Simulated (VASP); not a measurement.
Wanted: the native input for a VASP 6.6.1 run.

```yaml
Task: single point
Functional: PBE
Dispersion: D3(BJ)
Potentials_or_basis: VASP PAW PBE potentials, release 64 (Si, Ge_d)
Cutoff: 410 eV
k_mesh: 12 × 12 × 1
Occupations: gaussian, width 0.1 eV
Spin: no spin polarisation
Dipole_correction: yes
Further_INCAR_settings: ALGO = Normal; EDIFF = 1e-06; NBANDS = 16; NELMDL = -8
```

The structure of SiGe lies in POSCAR:

```
SiGe
1.0
    3.9205335830      0.0000000000      0.0000000000
   -1.9602667915      3.3952816793      0.0000000000
    0.0000000000      0.0000000000     28.0000000000
Si Ge
1 1
Direct
    0.3333333333      0.6666666667      0.5105059663
    0.6666666667      0.3333333333      0.4894940337
```

These files were run (other wordings do the same):

INCAR

```
SYSTEM = SiGe
  PREC = Accurate
  ENCUT = 410
  EDIFF = 1E-6
  ISMEAR = 0
  SIGMA = 0.1
  LREAL = .FALSE.
  LASPH = .TRUE.
  NELM = 120
  ALGO = Normal
  ISIF = 2
  LWAVE = .FALSE.
  LCHARG = .FALSE.
  LDIPOL = .TRUE.
  IDIPOL = 3
  DIPOL = 0.5 0.5 0.500
  GGA = PE
  IVDW = 12
  NBANDS = 16
  GGA_COMPAT = .FALSE.
  NELMDL = -8
```

KPOINTS

```
regular mesh
0
G
  12 12 1
  0 0 0
```

Potentials or basis: VASP PAW PBE potentials, release 64 (Si, Ge_d).

Launch:

```console
$ cat potpaw_PBE.64/Si/POTCAR potpaw_PBE.64/Ge_d/POTCAR > POTCAR
$ mpirun -np 1 vasp_std > vasp.out
```

Results of the run:

```yaml
Largest_force: 0.008 eV/Å
Band_gap_on_the_k_mesh: 0.01 eV
Dispersion_energy_per_atom: -0.172 eV
```

Caveat: semilocal functionals underestimate gaps, and a narrow one can read as zero.

Run time: 2.8 min on 1 thread of Intel Xeon 8481C, with other jobs on the host, peak memory 0.42 GiB.
